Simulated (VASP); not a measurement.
# Mg3CdSe2O2: relaxation of cell and atoms with PBE

The system is Mg3CdSe2O2.

```
CELL_PARAMETERS angstrom
3.35917 0.00000 0.00000
-1.67959 2.90913 0.00000
0.00000 0.00000 14.93234
ATOMIC_POSITIONS crystal
Mg 0.66667 0.33333 0.58789
Mg 0.66667 0.33333 0.91051
Mg 0.00000 0.00000 0.08966
Cd 0.00000 0.00000 0.41481
Se 0.00000 0.00000 0.74975
Se 0.66667 0.33333 0.25156
O 0.33333 0.66667 0.49566
O 0.33333 0.66667 0.00015
```

The cell was generated, and may not be a known phase.

* Program: VASP 6.6.1
* Task: relaxation of cell and atoms
* Functional: PBE
* Potentials or basis: VASP PAW PBE potentials, release 64 (Mg, Cd, Se, O)
* Cutoff: 600 eV
* k mesh: 4 × 4 × 1
* Occupations: gaussian, width 0.15 eV
* Spin: no spin polarisation
* Dipole correction: no
* Further INCAR settings: ALGO = Normal; EDIFF = 1e-07; IBRION = 2; EDIFFG = -0.08; NSW = 36; ISIF = 3

```json
{"Relaxed volume": "15.91 Å³/atom", "Relaxed cell": "a = 3.529 Å, b = 3.529 Å, c = 11.801 Å, α = 90.00°, β = 90.00°, γ = 120.00°", "Space group after relaxing (to 0.1 Å)": "P3m1 (No. 156)", "Energy gained by relaxing": "350.3 meV/atom", "Ionic steps": "15", "Pressure after relaxing": "0.0 GPa", "Largest force after relaxing": "0.051 eV/Å", "Band gap on the k mesh": "zero (filled and empty bands touch)"}
```

Forces in eV/Å, atoms in the order of the input:
```
Mg   0.000  0.000 -0.048
Mg   0.000  0.000 -0.034
Mg   0.000  0.000  0.015
Cd   0.000  0.000  0.045
Se   0.000  0.000  0.031
Se   0.000  0.000 -0.017
O    0.000  0.000  0.051
O    0.000  0.000 -0.044
```

Stress tensor (GPa, compression positive):
```
-0.10  0.00  0.00
 0.00 -0.10  0.00
 0.00  0.00  0.15
```

Step by step:
| step | energy change (eV) | largest force (eV/Å) | pressure (GPa) | volume (Å³) |
| --- | --- | --- | --- | --- |
| 1 | 0.0000 | 2.2463 | -5.84 | 145.92 |
| 2 | -1.2969 | 2.0731 | -0.62 | 132.03 |
| 3 | -1.7568 | 1.5568 | 4.70 | 122.90 |
| 4 | -0.8685 | 2.2796 | 25.17 | 105.03 |
| 5 | -1.7749 | 1.5976 | 7.82 | 119.12 |
| 6 | -2.4968 | 1.2154 | 4.15 | 121.79 |
| 7 | -2.5978 | 1.0158 | 2.94 | 123.30 |
| 8 | -2.6063 | 1.0374 | 3.09 | 123.04 |
| 9 | -2.7526 | 0.6814 | -0.35 | 127.66 |
| 10 | -2.7643 | 0.4949 | -1.44 | 129.37 |
| 11 | -2.7945 | 0.2160 | -0.28 | 127.73 |
| 12 | -2.7967 | 0.1329 | 0.14 | 127.16 |
| 13 | -2.7990 | 0.0944 | 0.04 | 127.30 |
| 14 | -2.8011 | 0.0967 | -0.24 | 127.67 |
| 15 | -2.8025 | 0.0515 | -0.02 | 127.29 |

Final structure:
```
CELL_PARAMETERS angstrom
3.52923 0.00000 0.00000
-1.76461 3.05640 0.00000
0.00000 0.00000 11.80103
ATOMIC_POSITIONS crystal
Mg 0.66667 0.33333 0.60578
Mg 0.66667 0.33333 0.89480
Mg 0.00000 0.00000 0.09272
Cd 0.00000 0.00000 0.39528
Se 0.00000 0.00000 0.75472
Se 0.66667 0.33333 0.23889
O 0.33333 0.66667 0.51833
O 0.33333 0.66667 0.99947
```

Levels at points of the mesh, in eV from the Fermi level:
```tsv
k point	band 17	band 18	band 19	band 20	band 21	band 22	band 23	band 24	band 25	band 26
(0.00, 0.00, 0.00)	-2.27	-1.02	-0.08	-0.08	-0.06	-0.06	1.37	3.59	4.67	5.36
(0.50, 0.00, 0.00)	-3.49	-3.12	-2.14	-1.37	-1.19	0.78	2.63	2.99	3.60	4.15
```

Run time: 4.7 min on 1 thread of Intel Xeon 8481C (shared host), peak memory 0.33 GiB.

Caveat: the k points lie up to 0.53 Å⁻¹ apart in the final cell; semilocal functionals underestimate gaps, and a narrow one can read as zero; a cell axis changed by over 15 % at a fixed basis, so the end point is rough; the relaxation stopped at a loose force limit of 0.08 eV/Å, so its end isn't a converged minimum.
